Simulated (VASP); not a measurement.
# H23C4N5O8 in VASP: further runs

H23C4N5O8 is run at these levels: PBE+D3(BJ); tasks: single point.

Everything below comes from runs of VASP 6.6.1. Logs are shortened: lines on timing, memory, paths and dates and some standing lists are left out, and cuts for length are marked.

### Step 1. The cell of the first run

The cell holds a disordered packing, 40 atoms: a = 7.646 Å, b = 7.646 Å, c = 7.646 Å, α = 90.00°, β = 90.00°, γ = 90.00°.

### Step 2. Single point, PBE+D3(BJ)

Input file INCAR:

```
PREC = Accurate ; ENCUT = 520
EDIFF = 1E-6 ; ISMEAR = -1
SIGMA = 0.05 ; LREAL = Auto
LASPH = True ; NELM = 80
ALGO = Normal ; ISIF = 2
LWAVE = False ; LCHARG = False
GGA = PE ; IVDW = 12
NBANDS = 82
```

Input file KPOINTS:

```
regular mesh
0
Gamma
  1 1 1
```

Input file POSCAR:

```
H23C4N5O8
1.0
    7.6460270000      0.0000000000      0.0000000000
    0.0000000000      7.6460270000      0.0000000000
    0.0000000000      0.0000000000      7.6460270000
O C H N
8 4 23 5
Direct
    0.8012527290      0.8420451563      0.2367111704
    0.9838573680      0.6519987439      0.1043025352
    0.3042625928      0.6788231326      0.9721780998
    0.3426746989      0.3800274312      1.0219686642
   -0.0960106471      0.4190542356      0.4588919186
    0.0886604246      0.1955133038      0.4854939696
    0.5437726024      0.1818199177      0.5380572159
    0.4031505513     -0.0635885801      0.6367620726
    0.8696935023      0.7659664294      0.1011113353
    0.4002209252      0.5273196132      0.9871924334
    0.0133402616      0.3221673164      0.5434587139
    0.4359388216      0.0829973527      0.6595451468
    0.8688041515      0.8336617174      0.3728341530
    0.7824586547      0.7836095792     -0.0179439597
    0.1880715305      0.6603691041      1.0150369597
    0.5389073306      0.5673142405      0.9782858470
   -0.1526282866      0.3696952679      0.3411575711
    0.0350639620      0.3612725929      0.6880305288
    0.5661502372      0.1022230238      0.4430797851
    0.3894571651      0.1679041939      0.7617289345
    0.9710664114      0.7313602215      0.5903458097
    0.9890496071      0.9410769802      0.5754491843
    0.8030968240      0.8599368012      0.6525349701
    0.7078185834      0.2513200647      0.0798192316
    0.8521288246      0.4148952129      0.0629869604
    0.9158743489      0.2218930171      0.1211086490
    0.3422431022      0.6723361034      0.4375605788
    0.4056224233      0.5016984638      0.3202578280
    0.2004570478      0.5770055481      0.2957091310
    0.5536470117      0.6693410839      0.6307197189
    0.6971725316      0.5037256604      0.5934585374
    0.4973694181      0.4543536140      0.6347348760
    0.1263008880     -0.0008370360      0.2709904111
    0.2257904661     -0.0741823172      0.0906222277
    0.2438782913      0.1292959075      0.1550216864
    0.8995129104      0.8418489759      0.5577144836
    0.8157569938      0.3066952288      0.1461151000
    0.2941135311      0.5579891361      0.3863575161
    0.6012534353      0.5466499137      0.6739055460
    0.1593507321      0.0259219592      0.1414329298
```

Potentials or basis: VASP PAW PBE potentials, release 64 (O, C, H, N).

Command:

```bash
> cat potpaw_PBE.64/O/POTCAR potpaw_PBE.64/C/POTCAR potpaw_PBE.64/H/POTCAR potpaw_PBE.64/N/POTCAR > POTCAR
> mpirun -np 1 vasp_gam > vasp.out
```

OUTCAR:

```text
PREC = Accurate
   ENCUT = 520
   EDIFF = 1E-6
   ISMEAR = -1
   LREAL = Auto
   LASPH = True
   NELM = 80
   ISIF = 2
   GGA = PE
   IVDW = 12
 IVDW          = 12

 ion  position               nearest neighbor table
   1  0.801  0.842  0.237-  13 1.16   9 1.30
   2  0.984  0.652  0.104-   9 1.23
   3  0.304  0.679  0.972-  15 0.96  10 1.38
   4  0.343  0.380  0.022-  10 1.24
   5  0.904  0.419  0.459-  17 1.07  11 1.29
   6  0.089  0.196  0.485-  11 1.21
   7  0.544  0.182  0.538-  19 0.96  12 1.45
   8  0.403  0.936  0.637-  12 1.16
   9  0.870  0.766  0.101-  14 1.14   2 1.23   1 1.30
  10  0.400  0.527  0.987-  16 1.11   4 1.24   3 1.38
  11  0.013  0.322  0.543-  18 1.16   6 1.21   5 1.29
  12  0.436  0.083  0.660-  20 1.08   8 1.16   7 1.45
  13  0.869  0.834  0.373-   1 1.16
  14  0.782  0.784  0.982-   9 1.14
  15  0.188  0.660  0.015-   3 0.96
  16  0.539  0.567  0.978-  10 1.11
  17  0.847  0.370  0.341-   5 1.07
  18  0.035  0.361  0.688-  11 1.16
[... 15 lines left out ...]
  34  0.226  0.926  0.091-  40 1.00
  35  0.244  0.129  0.155-  40 1.03
  36  0.900  0.842  0.558-  22 1.03  21 1.04  23 1.04
  37  0.816  0.307  0.146-  26 1.02  24 1.06  25 1.08
  38  0.294  0.558  0.386-  29 1.01  27 1.03  28 1.08
  39  0.601  0.547  0.674-  31 1.01  30 1.06  32 1.10
  40  0.159  0.026  0.141-  34 1.00  35 1.03  33 1.04

  LATTYP: Found a simple cubic cell.
 ALAT       =     7.6460270000

  Lattice vectors:

 A1 = (   7.6460270000,   0.0000000000,   0.0000000000)
 A2 = (   0.0000000000,   7.6460270000,   0.0000000000)
 A3 = (   0.0000000000,   0.0000000000,   7.6460270000)

Analysis of symmetry for initial positions (statically):
=====================================================================
 Subroutine PRICEL returns:
 Original cell was already a primitive cell.

 Routine SETGRP: Setting up the symmetry group for a
 simple cubic supercell.

 Subroutine GETGRP returns: Found  1 space group operations
 (whereof  1 operations were pure point group operations)
 out of a pool of 48 trial point group operations.

The static configuration has the point symmetry C_1 .

Analysis of symmetry for dynamics (positions and initial velocities):
=====================================================================
 Subroutine PRICEL returns:
 Original cell was already a primitive cell.

 Routine SETGRP: Setting up the symmetry group for a
 simple cubic supercell.

 Subroutine GETGRP returns: Found  1 space group operations
 (whereof  1 operations were pure point group operations)
 out of a pool of 48 trial point group operations.

The dynamic configuration has the point symmetry C_1 .

 Subroutine INISYM returns: Found  1 space group operations
 (whereof  1 operations are pure point group operations),
 and found     1 'primitive' translations

----------------------------------------------------------------------------------------

                                     Primitive cell

  volume of cell :     447.0000

  direct lattice vectors                    reciprocal lattice vectors
     7.646027000  0.000000000  0.000000000     0.130786878  0.000000000  0.000000000
     0.000000000  7.646027000  0.000000000     0.000000000  0.130786878  0.000000000
     0.000000000  0.000000000  7.646027000     0.000000000  0.000000000  0.130786878

  length of vectors
     7.646027000  7.646027000  7.646027000     0.130786878  0.130786878  0.130786878

  position of ions in fractional coordinates (direct lattice)
     0.801252729  0.842045156  0.236711170
     0.983857368  0.651998744  0.104302535
     0.304262593  0.678823133  0.972178100
     0.342674699  0.380027431  0.021968664
     0.903989353  0.419054236  0.458891919
     0.088660425  0.195513304  0.485493970
[... 32 lines left out ...]
     0.601253435  0.546649914  0.673905546
     0.159350732  0.025921959  0.141432930

  ion indices of the primitive-cell ions
   primitive index   ion index
                 1           1
                 2           2
                 3           3
                 4           4
                 5           5
                 6           6
[... 32 lines left out ...]
                39          39
                40          40

----------------------------------------------------------------------------------------

 KPOINTS: regular mesh

Automatic generation of k-mesh.
 Grid dimensions read from file:
 generate k-points for:    1    1    1

 Generating k-lattice:

  Cartesian coordinates                     Fractional coordinates (reciprocal lattice)
     0.130786878  0.000000000  0.000000000     1.000000000  0.000000000  0.000000000
     0.000000000  0.130786878  0.000000000     0.000000000  1.000000000  0.000000000
     0.000000000  0.000000000  0.130786878     0.000000000  0.000000000  1.000000000

  Length of vectors
     0.130786878  0.130786878  0.130786878

  Shift w.r.t. Gamma in fractional coordinates (k-lattice)
     0.000000000  0.000000000  0.000000000

 Subroutine IBZKPT returns following result:
 ===========================================

 Found      1 irreducible k-points:

 Following reciprocal coordinates:
            Coordinates               Weight
  0.000000  0.000000  0.000000      1.000000
   k-points           NKPTS =      1   k-points in BZ     NKDIM =      1   number of bands    NBANDS=     82
   number of dos      NEDOS =    301   number of ions     NIONS =     40
   total plane-waves  NPLWV = 216000
   dimension x,y,z NGX =    60 NGY =   60 NGZ =   60
   dimension x,y,z NGXF=   120 NGYF=  120 NGZF=  120
   ions per type =               8   4  23   5
   NGX,Y,Z   is equivalent  to a cutoff of  13.05, 13.05, 13.05 a.u.
   NGXF,Y,Z  is equivalent  to a cutoff of  26.09, 26.09, 26.09 a.u.
 SYSTEM =  unknown system
   PREC   = accura    normal or accurate (medium, high low for compatibility)
   ISTART =      0    job   : 0-new  1-cont  2-samecut
   ICHARG =      2    charge: 1-file 2-atom 10-const
   ISPIN  =      1    spin polarized calculation?
   LNONCOLLINEAR =      F non collinear calculations
   LSORBIT =      F    spin-orbit coupling
   LASPH  =      T    aspherical Exc in radial PAW
   ENCUT  =  520.0 eV  38.22 Ry    6.18 a.u.  14.22 14.22 14.22*2*pi/ulx,y,z
   NELM   =     80;   NELMIN=  2; NELMDL= -5     # of ELM steps
   EDIFF  = 0.1E-05   stopping-criterion for ELM
   LREAL  =      T    real-space projection
   EDIFFG = 0.1E-04   stopping-criterion for IOM
   NSW    =      0    number of steps for IOM
   IBRION =     -1    ionic relax: 0-MD 1-quasi-New 2-CG
   NFREE  =      0    steps in history (QN), initial steepest desc. (CG)
   ISIF   =      2    stress and relaxation
   ISYM   =      2    0-nonsym 1-usesym 2-fastsym
   POTIM  = 0.5000    time-step for ionic-motion
   TEBEG  =    0.0;   TEEND  =   0.0 temperature during run
   PSTRESS=    0.0 pullay stress
   NELECT =     112.0000    total number of electrons
   NUPDOWN=      -1.0000    fix difference up-down
   EMIN   =  10.00;   EMAX   =-10.00  energy-range for DOS
   EFERMI =   0.00;   METHOD = LEGACY
   ISMEAR =    -1;   SIGMA  =   0.05  broadening in eV -4-tet -1-fermi 0-gaus
   EFERMI_NEDOS =   21; number of points for ismear=-14 and -15
   IALGO  =     38    algorithm
   IMIX   =      4    mixing-type and parameters
     AMIX     =   0.40;   BMIX     =  1.00
     AMIX_MAG =   1.60;   BMIX_MAG =  1.00
  volume/ion in A,a.u.               =      11.17        75.41
  Fermi-wavevector in a.u.,A,eV,Ry     =   1.032076  1.950341 14.492665  1.065181
  Thomas-Fermi vector in A             =   2.166256
   LORBIT       =      0    0 simple, 1 ext, 2 COOP (PROOUT), +10 PAW based schemes
   GGA     = PE    functional components
   LHFCALC =     F    Hartree Fock is set to
   AEXX    =    0.0000 exact exchange contribution
   IVDW    =    12    specifies the selected vdW correction
   LEPSILON=     F    determine dielectric tensor
   LRPA    =     F    only Hartree local field effects (RPA)
 non-spin polarized calculation
  energy-cutoff  :      520.00
  volume of cell :      447.00
 maximum number of plane-waves:      6027
 NGX is ok and might be reduce to    60

 number of electron     111.9999987 magnetization

 Free energy of the ion-electron system (eV)
  ---------------------------------------------------
  ext. energy  EPLUGINS =         0.00000000
  ---------------------------------------------------
  free energy    TOTEN  =      -218.47131464 eV

  energy without entropy =     -218.47131464  energy(sigma->0) =     -218.47131464

 E-fermi :  -0.9808     XC(G=0):  -6.8241

 val. band max:       -2.2471170958   @ k =   0.0000   0.0000   0.0000
 cond. band min:       1.6436602013   @ k =   0.0000   0.0000   0.0000
 fundamental gap:      3.8907772971
 Fermi energy:        -0.9808013514

 k-point     1 :       0.0000    0.0000    0.0000
  band No.  band energies     occupation
      1     -24.7551      2.00000
      2     -24.0605      2.00000
      3     -23.9915      2.00000
      4     -23.8060      2.00000
      5     -22.3939      2.00000
      6     -21.9623      2.00000
[... 60 lines left out ...]
     67       4.9240      0.00000
     68       5.1447      0.00000
 [bands above 68 left out]

------------------------ aborting loop because EDIFF is reached ----------------------------------------

 Edisp (eV)   -1.64520

 E8    (eV) :    -0.3611

  FORCE on cell =-STRESS in cart. coord.  units (eV):
  Direction    XX          YY          ZZ          XY          YZ          ZX
  --------------------------------------------------------------------------------------
  -------------------------------------------------------------------------------------
  Total      -2.15936     2.15874    -6.15062    -2.93846     2.50648    -1.41835
  in kB      -7.73979     7.73756   -22.04559   -10.53230     8.98394    -5.08379
  external pressure =       -7.35 kB  Pullay stress =        0.00 kB

 VOLUME and BASIS-vectors are now :
 -----------------------------------------------------------------------------
  energy-cutoff  :      520.00
  volume of cell :      447.00
      direct lattice vectors                 reciprocal lattice vectors
     7.646027000  0.000000000  0.000000000     0.130786878  0.000000000  0.000000000
     0.000000000  7.646027000  0.000000000     0.000000000  0.130786878  0.000000000
     0.000000000  0.000000000  7.646027000     0.000000000  0.000000000  0.130786878

 POSITION                                       TOTAL-FORCE (eV/Angst)
 -----------------------------------------------------------------------------------
      6.12640      6.43830      1.80990         0.477483      0.578876      0.271859
      7.52260      4.98520      0.79750         0.901664     -0.003092     -0.278042
      2.32640      5.19030      7.43330         2.244820     -0.900335     -0.542913
      2.62010      2.90570      0.16797         0.485870      1.189922     -0.634853
      6.91193      3.20410      3.50870        -1.476798      1.163219     -0.029155
      0.67790      1.49490      3.71210         0.642329     -1.605481     -0.278414
[... 32 lines left out ...]
      4.59720      4.17970      5.15270        -2.678872     -0.555774     -0.693281
      1.21840      0.19820      1.08140        -0.647988      1.097457      1.292359
 -----------------------------------------------------------------------------------
    total drift:                               -0.015582     -0.004562     -0.021786

  FREE ENERGIE OF THE ION-ELECTRON SYSTEM (eV)
  ---------------------------------------------------
  free  energy   TOTEN  =      -220.1165128865 eV

  energy  without entropy=     -220.1165128865  energy(sigma->0) =     -220.11651289
```

It took 64 s on 1 thread of Intel Xeon Platinum 8488C (Sapphire Rapids), shared host; peak memory 0.49 GiB.

Results:

* Free energy: -220.1165 eV
* Pressure: -0.7 GPa
* Largest force: 5.276 eV/Å
* Band gap on the k mesh: 3.89 eV
* Dispersion energy per atom: -0.041 eV

Forces on the atoms (eV/Å):
```
O    0.477  0.579  0.272
O    0.902 -0.003 -0.278
O    2.245 -0.900 -0.543
O    0.486  1.190 -0.635
O   -1.477  1.163 -0.029
O    0.642 -1.605 -0.278
O   -1.169 -0.462  2.090
O   -0.948 -4.374 -0.353
C   -1.933 -0.572  0.321
C   -0.523  0.524  0.905
C    0.492  0.249  1.701
C    2.000  4.510 -1.869
H   -0.895 -0.103 -0.050
H    0.744  0.325  0.133
H   -2.006 -0.477  0.305
H   -0.103 -0.520 -0.239
H    0.692 -0.260 -0.378
H   -0.297  0.110 -1.120
H    0.214 -0.540 -0.724
H   -0.112  0.617  0.734
H   -0.558  0.122 -0.061
H   -0.179  0.248 -0.065
H    0.406 -0.289 -0.724
H    0.698  0.474  0.864
H   -0.477 -1.102  1.242
H    0.400 -0.546  0.212
H   -0.463  0.039 -0.330
H   -1.789  0.677  1.007
H   -0.343  0.391 -0.286
H    0.573 -1.219  0.279
H    0.605  0.292 -0.370
H    1.543  1.790  0.775
H    0.208 -0.011 -0.896
H    0.588 -0.740 -0.258
H   -0.110 -0.051 -0.308
N    0.868 -0.116  0.422
N   -0.527  1.032 -1.997
N    2.454 -0.982 -0.070
N   -2.679 -0.556 -0.693
N   -0.648  1.097  1.292
```

Caveat: the k points lie up to 0.82 Å⁻¹ apart.

### Step 3. Single point, PBE+D3(BJ)

Input file INCAR:

```
ALGO = Normal ; EDIFF = 1E-7
ENCUT = 520 ; GGA = PE
ISIF = 2 ; ISMEAR = -1
IVDW = 12 ; LASPH = True
LCHARG = True ; LELF = True
LREAL = Auto ; LVHAR = True
LWAVE = False ; NBANDS = 82
NELM = 80 ; PREC = Accurate
SIGMA = 0.05
```

Input file KPOINTS:

```
k-points
0
Gamma
  1 1 1
```

Input file POSCAR:

```
H23C4N5O8
1.0
    7.6460270000      0.0000000000      0.0000000000
    0.0000000000      7.6460270000      0.0000000000
    0.0000000000      0.0000000000      7.6460270000
O C H N
8 4 23 5
Direct
    0.7583807904      0.8270177440      0.2142027487
    0.9719296047      0.6707405035      0.0678129962
    0.2792692205      0.6835445389      0.9249248008
    0.3598077799      0.4271368647      1.0419267418
   -0.0975277749      0.4182433570      0.4173932423
    0.0410409223      0.1708992134      0.5139270369
    0.4781306684      0.1830754717      0.5414315173
    0.4391300214     -0.0827488577      0.6519987439
    0.8429214283      0.7737090125      0.0778705071
    0.3908565847      0.5753837908      0.9985578131
   -0.0191471989      0.3192507691      0.5367755045
    0.4119525081      0.0686107962      0.6534504783
    0.8441246676      0.8239442524      0.3787064838
    0.7811377072      0.8238919376     -0.0465208925
    0.1596253845      0.6445569706      0.9497219929
    0.5231082757      0.6387761906      1.0177573268
   -0.1417468183      0.3515812853      0.2896667773
   -0.0054668915      0.3864752243      0.6591135501
    0.5342905538      0.1246660521      0.4399016640
    0.3361484337      0.1522490046      0.7566544037
    0.9504936355      0.7655348327      0.5715778927
    0.9146449522      0.9762324930      0.5504688906
    0.7476431878      0.8507032476      0.5839503313
    0.6824066930      0.2852461808      0.1129606265
    0.8534366933      0.3902549651      0.0390137257
    0.8830468425      0.1796750129      0.0888435262
    0.3525491082      0.6754619098      0.4549159976
    0.3373516730      0.4885413039      0.3654185370
    0.1611425123      0.6103823594      0.3975790303
    0.5387503863      0.6926211482      0.6821712767
    0.6936020498      0.5764693219      0.5960219602
    0.5000897852      0.4962838870      0.6155484410
    0.1188983507      0.0990318240      0.2710688832
    0.1791126293     -0.0616921703      0.1245614226
    0.2328529575      0.1543808307      0.0842267494
    0.8659006828      0.8574649292      0.5199955480
    0.8212369640      0.2927533476      0.1233320259
    0.2741816109      0.5702177091      0.4488605651
    0.5938770554      0.5675365781      0.6854671060
    0.1535830308      0.0663743406      0.1354690482
```

Potentials or basis: VASP PAW PBE potentials, release 64 (O, C, H, N).

Command:

```bash
> cat potpaw_PBE.64/O/POTCAR potpaw_PBE.64/C/POTCAR potpaw_PBE.64/H/POTCAR potpaw_PBE.64/N/POTCAR > POTCAR
> mpirun -np 1 vasp_gam > vasp.out
```

Run time: 69 s. Hardware: 1 thread of Intel Xeon Platinum 8488C (Sapphire Rapids), shared host; peak memory 0.49 GiB.

Results (log left out):

* Free energy: -220.6253 eV
* Pressure: 0.6 GPa
* Largest force: 4.696 eV/Å
* Band gap on the k mesh: 3.92 eV
* Dispersion energy per atom: -0.041 eV

Forces in eV/Å, atoms in the order of the input:
```
O    0.914 -0.388 -0.650
O   -0.717  0.468  0.411
O    0.380  0.826 -0.193
O   -0.293 -1.894  0.740
O    0.021 -0.556  1.356
O   -0.098 -0.441  0.074
O    0.517  0.780 -1.485
O    0.321 -3.434 -0.014
C   -0.502 -0.085 -0.156
C    1.734  1.363 -0.156
C   -0.429  0.809 -1.895
C   -1.139  4.238  1.672
H   -0.516  0.526 -0.391
H    0.314 -0.106 -0.015
H   -1.055 -0.103  0.072
H   -0.721 -0.284 -0.156
H    0.598 -0.180 -0.585
H    0.098  0.442  1.128
H   -0.212  0.004  0.460
H    0.565 -1.205 -0.888
H   -0.344  0.133  0.098
H    0.792  1.122 -0.436
H    0.045 -0.383 -0.123
H    1.464 -0.283 -0.075
H    0.410  0.295 -0.149
H    0.241 -0.327  0.006
H    0.327  0.717  0.213
H   -0.370 -0.267 -0.394
H   -0.801 -0.027 -0.808
H    0.253 -0.834  0.295
H    0.135 -0.357  0.098
H    0.456  0.214  0.691
H    0.827 -0.498 -2.371
H    0.596 -0.340 -0.296
H    1.155  0.588 -0.438
N   -0.053 -1.471  1.182
N   -2.386  0.478  0.392
N    0.609 -0.342  0.674
N   -0.533  0.491 -0.929
N   -2.599  0.313  3.043
```

Stress tensor (GPa, compression positive):
```
-0.67  1.33  0.37
 1.33  3.13 -1.15
 0.37 -1.15 -0.73
```

Levels at points of the mesh, in eV from the valence-band top:
```tsv
k point	band 54	band 55	band 56	band 57	band 58	band 59
(0.00, 0.00, 0.00)	-0.62	-0.30	0.00	3.92	4.15	4.23
```

Caveat: the k points lie up to 0.82 Å⁻¹ apart.

(Continued in part 2 of 3.)
